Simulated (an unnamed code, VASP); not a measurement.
# FeGe: VASP beside the unnamed code

```xyz
8
Lattice="4.5965 0.0000 0.0000 0.0000 4.5965 0.0000 0.0000 0.0000 4.5965" Properties=species:S:1:pos:R:3 pbc="T T T"
Fe    0.6262    0.6262    0.6262
Fe    1.6721    3.9703    2.9244
Fe    2.9244    1.6721    3.9703
Fe    3.9703    2.9244    1.6721
Ge    3.8701    3.8701    3.8701
Ge    3.0246    0.7264    1.5719
Ge    1.5719    3.0246    0.7264
Ge    0.7264    1.5719    3.0246
```

Alike in both runs: functional PBEsol; k mesh 8 × 8 × 8; occupations gaussian, width 0.1 eV; collinear spin.

The unnamed code relaxed the structure, and its values are those at the end. VASP's run is a single point on that final structure, the one shown.

```csv
,VASP,unnamed code
version,VASP 6.6.1,unnamed code
potentials or method,"VASP PAW PBE potentials, release 64 (Fe, Ge_d)","scalar-relativistic, plane waves, PAW"
plane-wave cutoff (eV),520,420
valence electrons in the cell,88,120
```

|  | VASP | unnamed code | unnamed code less VASP |
| --- | --- | --- | --- |
| gap on the k mesh at the Fermi level (eV) | none | none | - |
| pressure (GPa) | 0.4 | 0.0 | -0.40 |
| rms of the force components (eV/Å) | 0.006 | 0.002 | -0.0041 |
| net moment per atom (μB) | 0.51 | 0.51 | 0.000 |
| size of the moment on the site where the two differ most (μB) | 0.07 | 0.04 | -0.024 |

VASP's potentials were made for PBE, not for PBEsol. Site moments also hang on the region over which each program counts them. A gap of «none» marks a metal or a gap that the smearing closes. VASP's potentials hold 88 valence electrons a cell and the unnamed code's 120, so a difference there can come from the potentials and not from the codes.

How long it took:

|  | VASP | unnamed code |
| --- | --- | --- |
| wall time | not given | 178 s |
| run on | 1 core | 2 threads |
| processor | virtual AMD Turin | Arm Neoverse V2 |
| launch command | `mpirun -np 1 vasp_std > vasp.out` | `dft run input.yaml --threads 2 --pin off --max-ram 5120MiB --backend cpu --events-out ev --progress --plain --runs-dir out` |

Each run was timed once on a host shared with other jobs, which can slow it. The unnamed code's time covers its whole relaxation, of 4 steps. The unnamed code was a development build. These times show the scale of the cost.
